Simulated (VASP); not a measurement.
# Sn2Ge (P-3m1) in VASP: a series of runs, part 2 of 2

VASP 6.6.1.

## 4. Single point, r2SCAN

Contents of POSCAR:

```
Sn2Ge
1.0
    4.4551147566      0.0000000000      0.0000000000
   -2.2275573783      3.8582425560      0.0000000000
    0.0000000000      0.0000000000     10.8444337016
Ge Sn
2 4
Direct
    0.3333333333      0.6666666667      0.7070923888
    0.6666666667      0.3333333333      0.2929076112
    0.0000000000      0.0000000000      0.3684458221
    0.6666666667      0.3333333333      0.0484704609
    0.0000000000      0.0000000000      0.6315541779
    0.3333333333      0.6666666667      0.9515295391
```

Contents of INCAR.step1:

```
PREC = Accurate ; ENCUT = 520
ISMEAR = -1 ; SIGMA = 0.02
LREAL = False ; LASPH = True
NELM = 60 ; NBANDS = 51
GGA = PE ; ALGO = Normal
EDIFF = 1E-4 ; LWAVE = True
LCHARG = False
```

Contents of INCAR.step2:

```
PREC = Accurate ; ENCUT = 520
EDIFF = 1E-6 ; ISMEAR = -1
SIGMA = 0.02 ; LREAL = False
LASPH = True ; NELM = 60
ALGO = Normal ; ISIF = 2
LWAVE = False ; LCHARG = False
METAGGA = R2SCAN ; LMIXTAU = True
NBANDS = 51 ; ISTART = 1
```

Contents of KPOINTS:

```
Automatic mesh
0
Gamma
  6 6 2
```

Launch:

```
cat potpaw_PBE.64/Ge_d/POTCAR potpaw_PBE.64/Sn_d/POTCAR > POTCAR
cp INCAR.step1 INCAR
mpirun -np 1 vasp_std > vasp.out
cp INCAR.step2 INCAR
mpirun -np 1 vasp_std > vasp.out
```

Wall time 7.2 min (1 thread of Oxide Virtual Turin-like, shared host); peak memory 0.38 GiB.

It converged, with:

- Free energy: -126.4037 eV
- Pressure: 0.0 GPa
- Largest force: 0.004 eV/Å
- Band gap on the k mesh: zero (bands 42 and 43 overlap by 0.21 eV)

Forces on the atoms (eV/Å):
```
Ge   0.000  0.000 -0.002
Ge   0.000  0.000  0.002
Sn   0.000  0.000 -0.004
Sn   0.000  0.000 -0.002
Sn   0.000  0.000  0.004
Sn   0.000  0.000  0.002
```

Levels at points of the mesh, in eV from the Fermi level:
```csv
k point,band 39,band 40,band 41,band 42,band 43,band 44,band 45,band 46
"(0.00, 0.00, 0.00)",-1.07,-0.89,-0.20,0.15,0.18,0.18,0.96,2.39
"(0.50, 0.00, 0.00)",-2.75,-2.53,-1.98,-1.45,0.89,0.95,1.26,1.88
"(0.00, 0.00, 0.50)",-0.79,-0.79,-0.11,-0.06,-0.06,0.05,1.53,2.87
"(0.50, 0.00, 0.50)",-2.55,-2.42,-1.23,-1.17,0.09,1.06,1.32,2.58
```

Caveat: semilocal functionals underestimate gaps, and a narrow one can read as zero; the PAW data sets were made with another functional, which shifts forces and pressure a little; spin-orbit coupling is left out, which moves the levels of the heavy elements.

## 5. Single point, r2SCAN

POSCAR is that of step 4.

Contents of INCAR.step1:

```
SYSTEM = Sn2Ge
PREC = Accurate ; ENCUT = 520
ISMEAR = -1 ; SIGMA = 0.02
LREAL = .FALSE. ; LASPH = .TRUE.
NELM = 60 ; NBANDS = 51
GGA = PE ; ALGO = Normal
EDIFF = 1E-4 ; LWAVE = .TRUE.
LCHARG = .FALSE.
```

Contents of INCAR.step2:

```
SYSTEM = Sn2Ge
PREC = Accurate ; ENCUT = 520
EDIFF = 1E-7 ; ISMEAR = -1
SIGMA = 0.02 ; LREAL = .FALSE.
LASPH = .TRUE. ; NELM = 60
ALGO = Normal ; ISIF = 2
LWAVE = .FALSE. ; LCHARG = .TRUE.
METAGGA = R2SCAN ; LMIXTAU = .TRUE.
LELF = .TRUE. ; LVHAR = .TRUE.
NBANDS = 51 ; ISTART = 1
```

Contents of KPOINTS:

```
Automatic mesh
0
G
  6 6 2
  0 0 0
```

Potentials or basis: VASP PAW PBE potentials, release 64 (Ge_d, Sn_d).

Launch:

```
cat potpaw_PBE.64/Ge_d/POTCAR potpaw_PBE.64/Sn_d/POTCAR > POTCAR
cp INCAR.step1 INCAR
mpirun -np 1 vasp_std > vasp.out
cp INCAR.step2 INCAR
mpirun -np 1 vasp_std > vasp.out
```

OUTCAR:

```text
SYSTEM = Sn2Ge
   PREC = Accurate
   ENCUT = 520
   EDIFF = 1E-7
   ISMEAR = -1
   LREAL = .FALSE.
   LASPH = .TRUE.
   NELM = 60
   ISIF = 2
   METAGGA = R2SCAN
   ISTART = 1

 ion  position               nearest neighbor table
   1  0.333  0.667  0.707-   6 2.65   5 2.70   5 2.70   5 2.70
   2  0.667  0.333  0.293-   4 2.65   3 2.70   3 2.70   3 2.70
   3  0.000  0.000  0.368-   2 2.70   2 2.70   2 2.70   5 2.85
   4  0.667  0.333  0.048-   2 2.65   6 2.78   6 2.78   6 2.78
   5  0.000  0.000  0.632-   1 2.70   1 2.70   1 2.70   3 2.85
   6  0.333  0.667  0.952-   1 2.65   4 2.78   4 2.78   4 2.78

  LATTYP: Found a hexagonal cell.
 ALAT       =     4.4551147566
 C/A-ratio  =     2.4341536176

  Lattice vectors:

 A1 = (   4.4551147566,   0.0000000000,   0.0000000000)
 A2 = (  -2.2275573783,   3.8582425560,   0.0000000000)
 A3 = (   0.0000000000,   0.0000000000,  10.8444337016)

Analysis of symmetry for initial positions (statically):
[... 169 lines left out ...]

 E-fermi :   5.1045     XC(G=0):  -9.7966

 val. band max:        5.0456992271   @ k =   0.0000   0.0000   0.5000
 cond. band min:       5.1543700139   @ k =   0.0000   0.0000   0.5000
 fundamental gap:      0.1086707867
 Fermi energy:         5.1045358378

 k-point     1 :       0.0000    0.0000    0.0000
  band No.  band energies     occupation
      1     -20.2398      2.00000
      2     -20.2398      2.00000
      3     -20.2361      2.00000
      4     -20.2361      2.00000
      5     -20.2361      2.00000
      6     -20.2361      2.00000
[... 745 lines left out ...]
     50      10.0725      0.00000
     51      10.5064      0.00000

------------------------ aborting loop because EDIFF is reached ----------------------------------------

  FORCE on cell =-STRESS in cart. coord.  units (eV):
  Direction    XX          YY          ZZ          XY          YZ          ZX
  --------------------------------------------------------------------------------------
  -------------------------------------------------------------------------------------
  Total       -0.0315180     -0.0315180     -0.0415367      0.0000000      0.0000000      0.0000000
  in kB       -0.2709030     -0.2709030     -0.3570159      0.0000000      0.0000000      0.0000000
  external PRESSURE =      -0.2996073 kB  Pullay stress =       0.0000000 kB

 VOLUME and BASIS-vectors are now :
 -----------------------------------------------------------------------------
  energy-cutoff  :      520.00
  volume of cell :      186.40
      direct lattice vectors                 reciprocal lattice vectors
     4.455114757  0.000000000  0.000000000     0.224461109  0.129592682  0.000000000
    -2.227557378  3.858242556  0.000000000     0.000000000  0.259185364  0.000000000
     0.000000000  0.000000000 10.844433702     0.000000000  0.000000000  0.092213206

 POSITION                                       TOTAL-FORCE (eV/Angst)
 -----------------------------------------------------------------------------------
     -0.00000      2.57216      7.66802         0.000000      0.000000     -0.001515
      2.22756      1.28608      3.17642        -0.000000     -0.000000      0.001515
      0.00000      0.00000      3.99559         0.000000      0.000000     -0.003582
      2.22756      1.28608      0.52563         0.000000      0.000000     -0.001746
      0.00000      0.00000      6.84885         0.000000      0.000000      0.003582
     -0.00000      2.57216     10.31880        -0.000000      0.000000      0.001746
 -----------------------------------------------------------------------------------
    total drift:                                0.000000     -0.000000      0.000000

  FREE ENERGIE OF THE ION-ELECTRON SYSTEM (eV)
  ---------------------------------------------------
  free  energy   TOTEN  =      -126.4036860488 eV

  energy  without entropy=     -126.4032100394  energy(sigma->0) =     -126.40344804
```

OUTCAR.step1:

```text
SYSTEM = Sn2Ge
   PREC = Accurate
   ENCUT = 520
   ISMEAR = -1
   LREAL = .FALSE.
   LASPH = .TRUE.
[... 980 lines left out ...]
      2.22756      1.28608      0.52563         0.000000     -0.000000      0.090045
      0.00000      0.00000      6.84885        -0.000000      0.000000      0.023722
     -0.00000      2.57216     10.31880        -0.000000      0.000000     -0.090045
 -----------------------------------------------------------------------------------
    total drift:                                0.000000     -0.000000      0.000000

  FREE ENERGIE OF THE ION-ELECTRON SYSTEM (eV)
  ---------------------------------------------------
  free  energy   TOTEN  =       -24.0988646622 eV

  energy  without entropy=      -24.0969232461  energy(sigma->0) =      -24.09789395
```

OSZICAR.step1:

```text
N       E                     dE             d eps       ncg     rms          rms(c)
DAV:   1     0.929635095998E+03    0.92964E+03   -0.41986E+04  1619   0.314E+03
DAV:   2     0.167639510740E+03   -0.76200E+03   -0.74352E+03  1428   0.852E+02
DAV:   3    -0.100331131981E+02   -0.17767E+03   -0.17543E+03  1574   0.263E+02
DAV:   4    -0.239532266557E+02   -0.13920E+02   -0.13814E+02  1623   0.825E+01
DAV:   5    -0.243476691815E+02   -0.39444E+00   -0.39412E+00  1712   0.149E+01    0.542E+00
DAV:   6    -0.241548656373E+02    0.19280E+00   -0.30588E-01  2023   0.470E+00    0.315E+00
DAV:   7    -0.240934316728E+02    0.61434E-01   -0.25530E-01  1661   0.335E+00    0.429E-01
DAV:   8    -0.240963867079E+02   -0.29550E-02   -0.33888E-02  1652   0.182E+00    0.185E-01
DAV:   9    -0.240982470875E+02   -0.18604E-02   -0.56503E-03  1645   0.494E-01    0.800E-02
DAV:  10    -0.240987399899E+02   -0.49290E-03   -0.58053E-04  1335   0.184E-01    0.264E-02
DAV:  11    -0.240988558235E+02   -0.11583E-03   -0.20207E-04  1189   0.124E-01    0.874E-03
DAV:  12    -0.240988646622E+02   -0.88387E-05   -0.31654E-05   854   0.455E-02
   1 F= -.24098865E+02 E0= -.24097894E+02  d E =-.194142E-02
```

Wall time 10 min (1 thread of Oxide Virtual Turin-like, shared host); peak memory 0.38 GiB.

What came out:

```
Free energy            : -126.4037 eV
Pressure               : 0.0 GPa
Largest force          : 0.004 eV/Å
Band gap on the k mesh : zero (bands 42 and 43 overlap by 0.21 eV)
```

Forces on the atoms (eV/Å):
```
Ge   0.000  0.000 -0.002
Ge   0.000  0.000  0.002
Sn   0.000  0.000 -0.004
Sn   0.000  0.000 -0.002
Sn   0.000  0.000  0.004
Sn   0.000  0.000  0.002
```

Caveat: semilocal functionals underestimate gaps, and a narrow one can read as zero; the PAW data sets were made with another functional, which shifts forces and pressure a little; spin-orbit coupling is left out, which moves the levels of the heavy elements.

## 6. Summary

| level | cell | gap on the mesh (eV) | pressure (GPa) |
| --- | --- | --- | --- |
| PBE | a = 4.455, b = 4.455, c = 10.844 Å, angles 90.0, 90.0, 120.0°, 6 atoms, atomic positions A | none | 1.9 |
| PBE | a = 4.511, b = 4.511, c = 11.030 Å, angles 90.0, 90.0, 120.0°, 6 atoms, atomic positions B | none | 0.0 |
| r2SCAN | a = 4.455, b = 4.455, c = 10.844 Å, angles 90.0, 90.0, 120.0°, 6 atoms, atomic positions A | none | 0.0 |

Alike in all rows: task single point; potentials or basis VASP PAW PBE potentials, release 64 (Ge_d, Sn_d); no spin polarisation; k mesh 6 × 6 × 2; cutoff (eV) 520; smearing fermi-dirac 0.02 eV.

Caveats: semilocal functionals underestimate gaps, and a narrow one can read as zero; spin-orbit coupling is left out, which moves the levels of the heavy elements; the PAW data sets were made with another functional, which shifts forces and pressure a little (at least some runs).

Absolute energies hang on the potentials; compare differences alone.

The gap in the log of VASP goes by the Fermi energy; the results here count the filled bands.